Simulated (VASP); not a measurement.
# Mn (Pm-3m) in VASP: notebook, part 2 of 2

VASP 6.6.1.

## 4. Single point, LDA (volume scaled by 0.92)

The input, INCAR:

```
ALGO = Normal
EDIFF = 1E-7
ENCUT = 520
GGA = CA
ISIF = 2
ISMEAR = -1
LASPH = T
LCHARG = F
LREAL = F
LWAVE = F
NBANDS = 12
NELM = 80
PREC = Accurate
SIGMA = 0.1
```

The input, KPOINTS:

```
k-points
0
Gamma
  16 16 16
```

The input, POSCAR:

```
Mn
1.0
    2.1686634284      0.0000000000      0.0000000000
    0.0000000000      2.1686634284      0.0000000000
    0.0000000000      0.0000000000      2.1686634284
Mn
1
Direct
    0.0000000000      0.0000000000      0.0000000000
```

Potentials or basis: VASP PAW LDA potentials, release 64 (Mn_pv).

Command:

```console
> cat potpaw_LDA.64/Mn_pv/POTCAR > POTCAR
> mpirun -np 1 vasp_std > vasp.out
```

OUTCAR:

```text
EDIFF = 1E-7
   ENCUT = 520
   GGA = CA
   ISIF = 2
   ISMEAR = -1
   LASPH = T
   LREAL = F
   NELM = 80
   PREC = Accurate

 ion  position               nearest neighbor table
   1  0.000  0.000  0.000-

  LATTYP: Found a simple cubic cell.
 ALAT       =     2.1686634284

  Lattice vectors:

 A1 = (   2.1686634284,   0.0000000000,   0.0000000000)
 A2 = (   0.0000000000,   2.1686634284,   0.0000000000)
 A3 = (   0.0000000000,   0.0000000000,   2.1686634284)

Analysis of symmetry for initial positions (statically):
=====================================================================
 Subroutine PRICEL returns:
 Original cell was already a primitive cell.

 Routine SETGRP: Setting up the symmetry group for a
 simple cubic supercell.

 Subroutine GETGRP returns: Found 48 space group operations
 (whereof 48 operations were pure point group operations)
 out of a pool of 48 trial point group operations.

The static configuration has the point symmetry O_h .

Analysis of symmetry for dynamics (positions and initial velocities):
=====================================================================
 Subroutine PRICEL returns:
 Original cell was already a primitive cell.

 Routine SETGRP: Setting up the symmetry group for a
 simple cubic supercell.

 Subroutine GETGRP returns: Found 48 space group operations
 (whereof 48 operations were pure point group operations)
 out of a pool of 48 trial point group operations.

The dynamic configuration has the point symmetry O_h .

 Subroutine INISYM returns: Found 48 space group operations
 (whereof 48 operations are pure point group operations),
 and found     1 'primitive' translations

----------------------------------------------------------------------------------------

                                     Primitive cell

  volume of cell :      10.1994

  direct lattice vectors                    reciprocal lattice vectors
     2.168663428  0.000000000  0.000000000     0.461113507  0.000000000  0.000000000
     0.000000000  2.168663428  0.000000000     0.000000000  0.461113507  0.000000000
     0.000000000  0.000000000  2.168663428     0.000000000  0.000000000  0.461113507

  length of vectors
     2.168663428  2.168663428  2.168663428     0.461113507  0.461113507  0.461113507

  position of ions in fractional coordinates (direct lattice)
     0.000000000  0.000000000  0.000000000

  ion indices of the primitive-cell ions
   primitive index   ion index
                 1           1

----------------------------------------------------------------------------------------

 KPOINTS: k-points

Automatic generation of k-mesh.
 Grid dimensions read from file:
 generate k-points for:   16   16   16

 Generating k-lattice:

  Cartesian coordinates                     Fractional coordinates (reciprocal lattice)
     0.028819594  0.000000000  0.000000000     0.062500000  0.000000000  0.000000000
     0.000000000  0.028819594  0.000000000     0.000000000  0.062500000  0.000000000
     0.000000000  0.000000000  0.028819594     0.000000000  0.000000000  0.062500000

  Length of vectors
     0.028819594  0.028819594  0.028819594

  Shift w.r.t. Gamma in fractional coordinates (k-lattice)
     0.000000000  0.000000000  0.000000000

 Subroutine IBZKPT returns following result:
 ===========================================

 Found    165 irreducible k-points:

 Following reciprocal coordinates:
            Coordinates               Weight
  0.000000  0.000000  0.000000      1.000000
  0.062500  0.000000  0.000000      6.000000
  0.125000  0.000000  0.000000      6.000000
  0.187500  0.000000  0.000000      6.000000
  0.250000  0.000000  0.000000      6.000000
  0.312500  0.000000  0.000000      6.000000
[... 16 lines left out ...]
  0.437500  0.125000  0.000000     24.000000
  0.500000  0.125000  0.000000     12.000000
 [... further k-points ...]
   k-points           NKPTS =    165   k-points in BZ     NKDIM =    165   number of bands    NBANDS=     12
   number of dos      NEDOS =    301   number of ions     NIONS =      1
   total plane-waves  NPLWV =   4096
   dimension x,y,z NGX =    16 NGY =   16 NGZ =   16
   dimension x,y,z NGXF=    32 NGYF=   32 NGZF=   32
   ions per type =               1
   NGX,Y,Z   is equivalent  to a cutoff of  12.27, 12.27, 12.27 a.u.
   NGXF,Y,Z  is equivalent  to a cutoff of  24.53, 24.53, 24.53 a.u.
 SYSTEM =  unknown system
   PREC   = accura    normal or accurate (medium, high low for compatibility)
   ISTART =      0    job   : 0-new  1-cont  2-samecut
   ICHARG =      2    charge: 1-file 2-atom 10-const
   ISPIN  =      1    spin polarized calculation?
   LNONCOLLINEAR =      F non collinear calculations
   LSORBIT =      F    spin-orbit coupling
   LASPH  =      T    aspherical Exc in radial PAW
   ENCUT  =  520.0 eV  38.22 Ry    6.18 a.u.   4.03  4.03  4.03*2*pi/ulx,y,z
   NELM   =     80;   NELMIN=  2; NELMDL= -5     # of ELM steps
   EDIFF  = 0.1E-06   stopping-criterion for ELM
   LREAL  =      F    real-space projection
   EDIFFG = 0.1E-05   stopping-criterion for IOM
   NSW    =      0    number of steps for IOM
   IBRION =     -1    ionic relax: 0-MD 1-quasi-New 2-CG
   NFREE  =      0    steps in history (QN), initial steepest desc. (CG)
   ISIF   =      2    stress and relaxation
   ISYM   =      2    0-nonsym 1-usesym 2-fastsym
   POTIM  = 0.5000    time-step for ionic-motion
   TEBEG  =    0.0;   TEEND  =   0.0 temperature during run
   PSTRESS=    0.0 pullay stress
   NELECT =      13.0000    total number of electrons
   NUPDOWN=      -1.0000    fix difference up-down
   EMIN   =  10.00;   EMAX   =-10.00  energy-range for DOS
   EFERMI =   0.00;   METHOD = LEGACY
   ISMEAR =    -1;   SIGMA  =   0.10  broadening in eV -4-tet -1-fermi 0-gaus
   EFERMI_NEDOS =   21; number of points for ismear=-14 and -15
   IALGO  =     38    algorithm
   IMIX   =      4    mixing-type and parameters
     AMIX     =   0.40;   BMIX     =  1.00
     AMIX_MAG =   1.60;   BMIX_MAG =  1.00
  volume/ion in A,a.u.               =      10.20        68.83
  Fermi-wavevector in a.u.,A,eV,Ry     =   1.774995  3.354254 42.866612  3.150607
  Thomas-Fermi vector in A             =   2.840877
   LORBIT       =      0    0 simple, 1 ext, 2 COOP (PROOUT), +10 PAW based schemes
   GGA     = CA    functional components
   LHFCALC =     F    Hartree Fock is set to
   AEXX    =    0.0000 exact exchange contribution
   IVDW    =     0    specifies the selected vdW correction
   LEPSILON=     F    determine dielectric tensor
   LRPA    =     F    only Hartree local field effects (RPA)
 non-spin polarized calculation
  energy-cutoff  :      520.00
  volume of cell :       10.20
 maximum number of plane-waves:       292
   NGX =  9   NGY =  9   NGZ =  9

 number of electron      13.0000026 magnetization

 Free energy of the ion-electron system (eV)
  ---------------------------------------------------
  ext. energy  EPLUGINS =         0.00000000
  ---------------------------------------------------
  free energy    TOTEN  =        -9.18423738 eV

  energy without entropy =       -9.13336522  energy(sigma->0) =       -9.15880130

 E-fermi :  11.4837     XC(G=0): -14.5548

 val. band max:       11.4783010665   @ k =   0.5000   0.2500   0.0000
 cond. band min:      11.4940008298   @ k =   0.4375   0.4375   0.0625
 fundamental gap:      0.0156997633
 Fermi energy:        11.4836630898

 k-point     1 :       0.0000    0.0000    0.0000
  band No.  band energies     occupation
      1     -35.7224      2.00000
      2     -35.7224      2.00000
      3     -35.7224      2.00000
      4       2.8377      2.00000
      5       6.9959      2.00000
      6       6.9959      2.00000
      7      13.5398      0.00000
      8      13.5398      0.00000
      9      13.5398      0.00000
     10      33.8516      0.00000
     11      33.8516      0.00000
     12      33.8516      0.00000
[... 331 lines left out ...]
 k-point    24 :       0.5000    0.1250    0.0000
  band No.  band energies     occupation
      1     -37.1065      2.00000
      2     -35.7960      2.00000
      3     -35.5767      2.00000
      4       7.8343      2.00000
      5       8.4957      2.00000
      6       8.7428      2.00000
      7      11.3046      1.71407
      8      13.0276      0.00000
      9      13.4238      0.00000
     10      19.5956      0.00000
     11      34.1350      0.00000
     12      39.1515      0.00000

 [... further k-points ...]

------------------------ aborting loop because EDIFF is reached ----------------------------------------

  FORCE on cell =-STRESS in cart. coord.  units (eV):
  Direction    XX          YY          ZZ          XY          YZ          ZX
  --------------------------------------------------------------------------------------
  -------------------------------------------------------------------------------------
  Total        1.6937016      1.6937016      1.6937016      0.0000000     -0.0000000      0.0000000
  in kB      266.0547522    266.0547522    266.0547522      0.0000000     -0.0000000      0.0000000
  external PRESSURE =     266.0547522 kB  Pullay stress =       0.0000000 kB

 VOLUME and BASIS-vectors are now :
 -----------------------------------------------------------------------------
  energy-cutoff  :      520.00
  volume of cell :       10.20
      direct lattice vectors                 reciprocal lattice vectors
     2.168663428  0.000000000  0.000000000     0.461113507  0.000000000  0.000000000
     0.000000000  2.168663428  0.000000000     0.000000000  0.461113507  0.000000000
     0.000000000  0.000000000  2.168663428     0.000000000  0.000000000  0.461113507

 POSITION                                       TOTAL-FORCE (eV/Angst)
 -----------------------------------------------------------------------------------
      0.00000      0.00000      0.00000         0.000000      0.000000      0.000000
 -----------------------------------------------------------------------------------
    total drift:                               -0.000000      0.000000      0.000000

  FREE ENERGIE OF THE ION-ELECTRON SYSTEM (eV)
  ---------------------------------------------------
  free  energy   TOTEN  =        -9.1842373842 eV

  energy  without entropy=       -9.1333652151  energy(sigma->0) =       -9.15880130
```

stdout:

```text
POSCAR found type information on POSCAR Mn
 POSCAR found :  1 types and       1 ions
 scaLAPACK will be used
 LDA part: xc-table for (Slater(with rela. corr.)+CA(PZ))
 , standard interpolation
 POSCAR, INCAR and KPOINTS ok, starting setup
 FFT: planning ... GRIDC
 FFT: planning ... GRID_SOFT
 FFT: planning ... GRID
 WAVECAR not read
 entering main loop
```

It took 7.7 s on 1 thread of AMD EPYC 9R45 (Zen 5), shared host; peak memory 0.09 GiB.

What came out:

```
Free energy : -9.1842 eV
Pressure    : 26.6 GPa
```

Levels at points of the mesh, in eV from the Fermi level:
| k point | band 2 | band 3 | band 4 | band 5 | band 6 | band 7 | band 8 | band 9 | band 10 | band 11 |
| --- | --- | --- | --- | --- | --- | --- | --- | --- | --- | --- |
| (0.00, 0.00, 0.00) | -47.21 | -47.21 | -8.65 | -4.49 | -4.49 | 2.06 | 2.06 | 2.06 | 22.37 | 22.37 |
| (0.50, 0.00, 0.00) | -47.08 | -47.08 | -4.00 | -3.59 | -1.05 | -0.25 | -0.25 | 2.27 | 8.13 | 23.66 |
| (0.50, 0.50, 0.00) | -48.40 | -46.96 | -6.13 | -2.62 | 0.25 | 0.25 | 3.64 | 7.01 | 7.01 | 14.25 |
| (0.50, 0.50, 0.50) | -48.21 | -48.21 | -4.26 | -4.26 | -4.26 | 3.77 | 3.77 | 12.24 | 16.35 | 16.35 |

Caveat: the run has no spin polarisation.

## 5. Single point, LDA (volume scaled by 0.96)

The input, INCAR:

```
ALGO     = Normal         # electronic algorithm
EDIFF    = 1E-6           # SCF threshold, eV
ENCUT    = 520            # plane-wave cutoff, eV
ISIF     = 2              # what is computed and relaxed
ISMEAR   = -1             # smearing method
LASPH    = T              # aspherical terms in the spheres
LCHARG   = F              # write CHGCAR
LREAL    = F              # projectors in reciprocal space
LWAVE    = F              # write WAVECAR
NBANDS   = 12             # bands
NELM     = 60             # most SCF steps
PREC     = Accurate       # precision mode
SIGMA    = 0.1            # smearing width, eV
```

KPOINTS is that of step 4.

The input, POSCAR:

```
Mn
1.0
    2.1996485207      0.0000000000      0.0000000000
    0.0000000000      2.1996485207      0.0000000000
    0.0000000000      0.0000000000      2.1996485207
Mn
1
Direct
    0.0000000000      0.0000000000      0.0000000000
```

Command:

```console
> cat potpaw_LDA.64/Mn_pv/POTCAR > POTCAR
> mpirun -np 1 vasp_std > vasp.out
```

Wall time 7.5 s (1 thread of AMD EPYC 9R45 (Zen 5), shared host); peak memory 0.09 GiB.

The run converged. Its results:

```yaml
Free_energy: -9.2376 eV
Pressure: 12.3 GPa
```

Levels at points of the mesh, in eV from the Fermi level:
| k point | band 2 | band 3 | band 4 | band 5 | band 6 | band 7 | band 8 | band 9 | band 10 | band 11 |
| --- | --- | --- | --- | --- | --- | --- | --- | --- | --- | --- |
| (0.00, 0.00, 0.00) | -47.23 | -47.23 | -8.45 | -4.24 | -4.24 | 1.94 | 1.94 | 1.94 | 21.79 | 21.79 |
| (0.50, 0.00, 0.00) | -47.12 | -47.12 | -3.89 | -3.40 | -1.02 | -0.23 | -0.23 | 2.13 | 7.71 | 23.34 |
| (0.50, 0.50, 0.00) | -48.29 | -47.01 | -5.77 | -2.51 | 0.24 | 0.24 | 3.43 | 6.73 | 6.73 | 13.85 |
| (0.50, 0.50, 0.50) | -48.12 | -48.12 | -4.00 | -4.00 | -4.00 | 3.55 | 3.55 | 12.23 | 15.66 | 15.66 |

Caveat: the run has no spin polarisation.

## 6. Overview

```tsv
cell	k mesh	gap on the mesh (eV)	pressure (GPa)
a = 2.230 Å, 1 atom	13 × 13 × 13	none	0.8
a = 2.137 Å, 1 atom	16 × 16 × 16	none	44.4
a = 2.169 Å, 1 atom	16 × 16 × 16	none	26.6
a = 2.200 Å, 1 atom	16 × 16 × 16	none	12.3
```

Alike in all rows: task single point; level LDA; potentials or basis VASP PAW LDA potentials, release 64 (Mn_pv); no spin polarisation; cutoff (eV) 520; smearing fermi-dirac 0.1 eV.

Caveats: the run has no spin polarisation.

Absolute energies hang on the potentials; compare differences alone.
